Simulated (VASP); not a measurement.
# Mn (P6_3/mmc) in VASP: a series of runs, part 2 of 2

VASP 6.6.1.

## 4. Single point, r2SCAN (10.42 Å³/atom)

This run uses another cell than the first one, of 10.42 Å³/atom.

Input file POSCAR:

```
Mn
1.0
    2.4596328281      0.0000000000      0.0000000000
   -1.2298164140      2.1301045132      0.0000000000
    0.0000000000      0.0000000000      7.9579876579
Mn
4
Direct
    1.0000000000      1.0000000000      0.0000000000
    1.0000000000      0.0000000000      0.5000000000
    0.3333333333      0.6666666667      0.2500000000
    0.6666666667      0.3333333333      0.7500000000
```

Input file INCAR.step1:

```
PREC = Accurate ; ENCUT = 520
ISMEAR = -1 ; SIGMA = 0.1
LREAL = F ; LASPH = T
NELM = 80 ; NBANDS = 34
GGA = PE ; ALGO = Normal
EDIFF = 1E-4 ; LWAVE = T
LCHARG = F
```

Input file INCAR.step2:

```
PREC = Accurate ; ENCUT = 520
EDIFF = 1E-7 ; ISMEAR = -1
SIGMA = 0.1 ; LREAL = F
LASPH = T ; NELM = 80
ALGO = Normal ; ISIF = 2
LWAVE = F ; LCHARG = F
METAGGA = R2SCAN ; LMIXTAU = T
NBANDS = 34 ; ISTART = 1
```

Input file KPOINTS:

```
Automatic mesh
0
Gamma
  16 16 5
```

Potentials or basis: VASP PAW PBE potentials, release 64 (Mn_pv).

Launch:

```bash
cat potpaw_PBE.64/Mn_pv/POTCAR > POTCAR
cp INCAR.step1 INCAR
mpirun -np 1 vasp_std > vasp.out
cp INCAR.step2 INCAR
mpirun -np 1 vasp_std > vasp.out
```

OUTCAR:

```text
PREC = Accurate
   ENCUT = 520
   EDIFF = 1E-7
   ISMEAR = -1
   LREAL = F
   LASPH = T
   NELM = 80
   ISIF = 2
   METAGGA = R2SCAN
   ISTART = 1

 ion  position               nearest neighbor table
   1  0.000  0.000  0.000-   3 2.44   4 2.44   4 2.44   3 2.44   4 2.44   3 2.44
   2  0.000  0.000  0.500-   3 2.44   4 2.44   4 2.44   3 2.44   4 2.44   3 2.44
   3  0.333  0.667  0.250-   1 2.44   2 2.44   1 2.44   2 2.44   1 2.44   2 2.44
   4  0.667  0.333  0.750-   1 2.44   2 2.44   1 2.44   2 2.44   1 2.44   2 2.44

  LATTYP: Found a hexagonal cell.
 ALAT       =     2.4596328281
 C/A-ratio  =     3.2354372437

  Lattice vectors:

 A1 = (   2.4596328281,   0.0000000000,   0.0000000000)
 A2 = (  -1.2298164140,   2.1301045132,   0.0000000000)
 A3 = (   0.0000000000,   0.0000000000,   7.9579876579)

Analysis of symmetry for initial positions (statically):
=====================================================================
 Subroutine PRICEL returns:
 Original cell was already a primitive cell.

 Routine SETGRP: Setting up the symmetry group for a
 hexagonal supercell.

 Subroutine GETGRP returns: Found 24 space group operations
 (whereof 12 operations were pure point group operations)
 out of a pool of 24 trial point group operations.

The static configuration has the point symmetry D_3d.
 The point group associated with its full space group is D_6h.

Analysis of symmetry for dynamics (positions and initial velocities):
=====================================================================
 Subroutine PRICEL returns:
 Original cell was already a primitive cell.

 Routine SETGRP: Setting up the symmetry group for a
 hexagonal supercell.

 Subroutine GETGRP returns: Found 24 space group operations
 (whereof 12 operations were pure point group operations)
 out of a pool of 24 trial point group operations.

The dynamic configuration has the point symmetry D_3d.
 The point group associated with its full space group is D_6h.

 Subroutine INISYM returns: Found 24 space group operations
 (whereof 12 operations are pure point group operations),
 and found     1 'primitive' translations

----------------------------------------------------------------------------------------

                                     Primitive cell

  volume of cell :      41.6941

  direct lattice vectors                    reciprocal lattice vectors
     2.459632828  0.000000000  0.000000000     0.406564748  0.234730266  0.000000000
    -1.229816414  2.130104513  0.000000000     0.000000000  0.469460533  0.000000000
     0.000000000  0.000000000  7.957987658     0.000000000  0.000000000  0.125659908

  length of vectors
     2.459632828  2.459632828  7.957987658     0.469460533  0.469460533  0.125659908

  position of ions in fractional coordinates (direct lattice)
     0.000000000  0.000000000  0.000000000
     0.000000000  0.000000000  0.500000000
     0.333333333  0.666666667  0.250000000
     0.666666667  0.333333333  0.750000000

  ion indices of the primitive-cell ions
   primitive index   ion index
                 1           1
                 2           2
                 3           3
                 4           4

----------------------------------------------------------------------------------------

 KPOINTS: Automatic mesh

Automatic generation of k-mesh.
 Grid dimensions read from file:
 generate k-points for:   16   16    5

 Generating k-lattice:

  Cartesian coordinates                     Fractional coordinates (reciprocal lattice)
     0.025410297  0.014670642  0.000000000     0.062500000  0.000000000  0.000000000
     0.000000000  0.029341283  0.000000000     0.000000000  0.062500000  0.000000000
     0.000000000  0.000000000  0.025131982     0.000000000  0.000000000  0.200000000

  Length of vectors
     0.029341283  0.029341283  0.025131982

  Shift w.r.t. Gamma in fractional coordinates (k-lattice)
     0.000000000  0.000000000  0.000000000

 Subroutine IBZKPT returns following result:
 ===========================================

 Found     90 irreducible k-points:

 Following reciprocal coordinates:
            Coordinates               Weight
  0.000000  0.000000  0.000000      1.000000
  0.062500 -0.000000  0.000000      6.000000
  0.125000 -0.000000  0.000000      6.000000
  0.187500 -0.000000  0.000000      6.000000
  0.250000 -0.000000  0.000000      6.000000
  0.312500  0.000000  0.000000      6.000000
[... 16 lines left out ...]
  0.187500  0.187500  0.000000      6.000000
  0.250000  0.187500  0.000000     12.000000
 [... further k-points ...]
   k-points           NKPTS =     90   k-points in BZ     NKDIM =     90   number of bands    NBANDS=     34
   number of dos      NEDOS =    301   number of ions     NIONS =      4
   total plane-waves  NPLWV =  19440
   dimension x,y,z NGX =    18 NGY =   18 NGZ =   60
   dimension x,y,z NGXF=    36 NGYF=   36 NGZF=  120
   ions per type =               4
   NGX,Y,Z   is equivalent  to a cutoff of  12.17, 12.17, 12.53 a.u.
   NGXF,Y,Z  is equivalent  to a cutoff of  24.33, 24.33, 25.07 a.u.
 SYSTEM =  unknown system
   PREC   = accura    normal or accurate (medium, high low for compatibility)
   ISTART =      1    job   : 0-new  1-cont  2-samecut
   ICHARG =      0    charge: 1-file 2-atom 10-const
   ISPIN  =      1    spin polarized calculation?
   LNONCOLLINEAR =      F non collinear calculations
   LSORBIT =      F    spin-orbit coupling
   LASPH  =      T    aspherical Exc in radial PAW
   ENCUT  =  520.0 eV  38.22 Ry    6.18 a.u.   4.57  4.57 14.80*2*pi/ulx,y,z
   NELM   =     80;   NELMIN=  2; NELMDL=  0     # of ELM steps
   EDIFF  = 0.1E-06   stopping-criterion for ELM
   LREAL  =      F    real-space projection
   EDIFFG = 0.1E-05   stopping-criterion for IOM
   NSW    =      0    number of steps for IOM
   IBRION =     -1    ionic relax: 0-MD 1-quasi-New 2-CG
   NFREE  =      0    steps in history (QN), initial steepest desc. (CG)
   ISIF   =      2    stress and relaxation
   ISYM   =      2    0-nonsym 1-usesym 2-fastsym
   POTIM  = 0.5000    time-step for ionic-motion
   TEBEG  =    0.0;   TEEND  =   0.0 temperature during run
   PSTRESS=    0.0 pullay stress
   NELECT =      52.0000    total number of electrons
   NUPDOWN=      -1.0000    fix difference up-down
   EMIN   =  10.00;   EMAX   =-10.00  energy-range for DOS
   EFERMI =   0.00;   METHOD = LEGACY
   ISMEAR =    -1;   SIGMA  =   0.10  broadening in eV -4-tet -1-fermi 0-gaus
   EFERMI_NEDOS =   21; number of points for ismear=-14 and -15
   IALGO  =     38    algorithm
   IMIX   =      4    mixing-type and parameters
     AMIX     =   0.40;   BMIX     =  1.00
     AMIX_MAG =   1.60;   BMIX_MAG =  1.00
  volume/ion in A,a.u.               =      10.42        70.34
  Fermi-wavevector in a.u.,A,eV,Ry     =   1.762183  3.330044 42.250044  3.105291
  Thomas-Fermi vector in A             =   2.830606
   LORBIT       =      0    0 simple, 1 ext, 2 COOP (PROOUT), +10 PAW based schemes
   METAGGA = R2SCAN    functional components
   LHFCALC =     F    Hartree Fock is set to
   AEXX    =    0.0000 exact exchange contribution
   IVDW    =     0    specifies the selected vdW correction
   LEPSILON=     F    determine dielectric tensor
   LRPA    =     F    only Hartree local field effects (RPA)
 non-spin polarized calculation
  energy-cutoff  :      520.00
  volume of cell :       41.69
 maximum number of plane-waves:      1151
   NGX =  9   NGY =  9   NGZ = 29

 number of electron      52.0000054 magnetization

 Free energy of the ion-electron system (eV)
  ---------------------------------------------------
  ext. energy  EPLUGINS =         0.00000000
  ---------------------------------------------------
  free energy    TOTEN  =       -57.17711721 eV

  energy without entropy =      -57.01861576  energy(sigma->0) =      -57.09786649

 E-fermi :  10.7827     XC(G=0): -15.6174

 val. band max:       10.7774014599   @ k =   0.4375  -0.0000   0.4000
 cond. band min:      10.7881729349   @ k =   0.4375   0.0625   0.4000
 fundamental gap:      0.0107714749
 Fermi energy:        10.7826590654

 k-point     1 :       0.0000    0.0000    0.0000
  band No.  band energies     occupation
      1     -39.4540      2.00000
      2     -39.0480      2.00000
      3     -38.9798      2.00000
      4     -38.6825      2.00000
      5     -38.6824      2.00000
      6     -38.6261      2.00000
[... 877 lines left out ...]
     33      13.5890      0.00000
     34      14.3234      0.00000

 [... further k-points ...]

------------------------ aborting loop because EDIFF is reached ----------------------------------------

  FORCE on cell =-STRESS in cart. coord.  units (eV):
  Direction    XX          YY          ZZ          XY          YZ          ZX
  --------------------------------------------------------------------------------------
  -------------------------------------------------------------------------------------
  Total        0.0479209      0.0479209      0.1176019      0.0000000      0.0000000     -0.0000000
  in kB        1.8414539      1.8414539      4.5190859      0.0000000      0.0000000     -0.0000000
  external PRESSURE =       2.7339979 kB  Pullay stress =       0.0000000 kB

 VOLUME and BASIS-vectors are now :
 -----------------------------------------------------------------------------
  energy-cutoff  :      520.00
  volume of cell :       41.69
      direct lattice vectors                 reciprocal lattice vectors
     2.459632828  0.000000000  0.000000000     0.406564748  0.234730266  0.000000000
    -1.229816414  2.130104513  0.000000000     0.000000000  0.469460533  0.000000000
     0.000000000  0.000000000  7.957987658     0.000000000  0.000000000  0.125659908

 POSITION                                       TOTAL-FORCE (eV/Angst)
 -----------------------------------------------------------------------------------
      0.00000      0.00000      0.00000        -0.000000      0.000000      0.000000
      0.00000      0.00000      3.97899        -0.000000      0.000000      0.000000
     -0.00000      1.42007      1.98950        -0.000000      0.000000     -0.000000
      1.22982      0.71003      5.96849         0.000000      0.000000     -0.000000
 -----------------------------------------------------------------------------------
    total drift:                                0.000000     -0.000000      0.000000

  FREE ENERGIE OF THE ION-ELECTRON SYSTEM (eV)
  ---------------------------------------------------
  free  energy   TOTEN  =       -57.1771172093 eV

  energy  without entropy=      -57.0186157621  energy(sigma->0) =      -57.09786649
```

Wall time 4.6 min (1 thread of Intel Xeon 6975P-C (Granite Rapids), shared host); peak memory 0.22 GiB.

Results:

```
Free energy            : -57.1771 eV
Pressure               : 0.3 GPa
Band gap on the k mesh : zero (bands 26 and 27 overlap by 2.22 eV)
```

Stress tensor (GPa, compression positive):
```
0.18 0.00 0.00
0.00 0.18 0.00
0.00 0.00 0.45
```

Caveat: the PAW data sets were made with another functional, which shifts forces and pressure a little; the run has no spin polarisation. Spin polarisation is off, so any magnetic state and its effect on volume and gap are missing.

## 5. Summary

| cell | gap on the mesh (eV) | pressure (GPa) |
| --- | --- | --- |
| a = 2.392, b = 2.392, c = 7.740 Å, angles 90.0, 90.0, 120.0°, 4 atoms | none | 31.1 |
| a = 2.426, b = 2.426, c = 7.850 Å, angles 90.0, 90.0, 120.0°, 4 atoms | none | 14.0 |
| a = 2.460, b = 2.460, c = 7.958 Å, angles 90.0, 90.0, 120.0°, 4 atoms | none | 0.3 |

Alike in all rows: task single point; level r2SCAN; potentials or basis VASP PAW PBE potentials, release 64 (Mn_pv); no spin polarisation; k mesh 16 × 16 × 5; cutoff (eV) 520; smearing fermi-dirac 0.1 eV.

Caveats: the PAW data sets were made with another functional, which shifts forces and pressure a little; the run has no spin polarisation; the cell stands under pressure (at least some runs).

Total energies depend on the potentials used, so only differences within one code and one set of settings carry meaning.
